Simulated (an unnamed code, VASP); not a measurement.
## MoSe2: VASP beside the unnamed code

INCAR

```
  PREC = Accurate
  ENCUT = 400
  EDIFF = 1E-6
  ISMEAR = 0
  SIGMA = 0.02
  LREAL = False
  LASPH = True
  NELM = 120
  ALGO = Normal
  ISIF = 2
  LWAVE = False
  LCHARG = False
  LDIPOL = True
  IDIPOL = 3
  DIPOL = 0.5 0.5 0.500
  GGA = PE
  IVDW = 12
  NBANDS = 20
  GGA_COMPAT = False
  NELMDL = -8
```

File KPOINTS:

```
regular mesh
0
Gamma
  9 9 1
```

Contents of POSCAR:

```
MoSe2
1.0
    3.4130000000      0.0000000000      0.0000000000
   -1.7065000000      2.9557447031      0.0000000000
    0.0000000000      0.0000000000     32.6832869434
Se Mo
2 1
Direct
    0.3333333333      0.6666666667      0.4496264475
    0.3333333333      0.6666666667      0.5503507108
    0.0000000000      0.0000000000      0.4999876645
```

Input for the unnamed code:

```yaml
crystal:
  lattice:
    - [3.413, 0.0, 0.0]
    - [-1.7065, 2.9557447031, 0.0]
    - [0.0, 0.0, 32.6832869434]
  atoms:
    - { symbol: Se, position: [0.3333333333, 0.6666666667, 0.4496264475] }
    - { symbol: Mo, position: [0.0, 0.0, 0.4999876645] }
    - { symbol: Se, position: [0.3333333333, 0.6666666667, 0.5503507108] }
  periodic: [true, true, false]
basis:
  ecutwfc: 420
kpoints:
  mp_grid: { grid: [9, 9, 1] }
hamiltonian:
  xc: pbe
  pseudopotentials: { kind: paw, paw: { folder: soft_1 } }
  dispersion: d3bj
scf:
  occupations: { method: gaussian, width: 0.02 }
output:
  forces: true
  stress: true
  eigenvalues: true
```

Alike in both runs: task single point; functional PBE; dispersion D3(BJ); k mesh 9 × 9 × 1; occupations gaussian, width 0.02 eV; no spin polarisation.

```csv
,VASP,unnamed code
version,VASP 6.6.1,unnamed code
potentials or method,"VASP PAW PBE potentials, release 64 (Se, Mo_sv), cutoff 400 eV","scalar-relativistic, plane waves, PAW"
valence electrons in the cell,26,46
```

|  | VASP | unnamed code | unnamed code less VASP |
| --- | --- | --- | --- |
| gap on the k mesh at the Fermi level (eV) | 1.17 | 1.18 | +0.004 |
| least direct gap on the mesh (eV) | 1.21 | 1.21 | 0.000 |
| rms of the force components (eV/Å) | 0.093 | 0.110 | +0.0165 |

VASP's potentials hold 26 valence electrons a cell and the unnamed code's 46, so a difference there can come from the potentials and not from the codes. The unnamed code's warnings: structure snapped to symmetry.

How long it took:

|  | VASP | unnamed code |
| --- | --- | --- |
| wall time | not given | 11 s |
| run on | 1 core | 2 threads |
| processor | Intel Xeon Platinum 8559C (Emerald Rapids) | Arm Neoverse N1 |
| launch command | `mpirun -np 1 vasp_std > vasp.out` | `dft run input.yaml --threads 2 --pin off --max-ram 6144MiB --backend cpu --events-out ev --progress --plain --runs-dir out` |

Each run was timed once on a shared host, so it is rough. A time includes anything else that the run computed. The unnamed code was a development build.
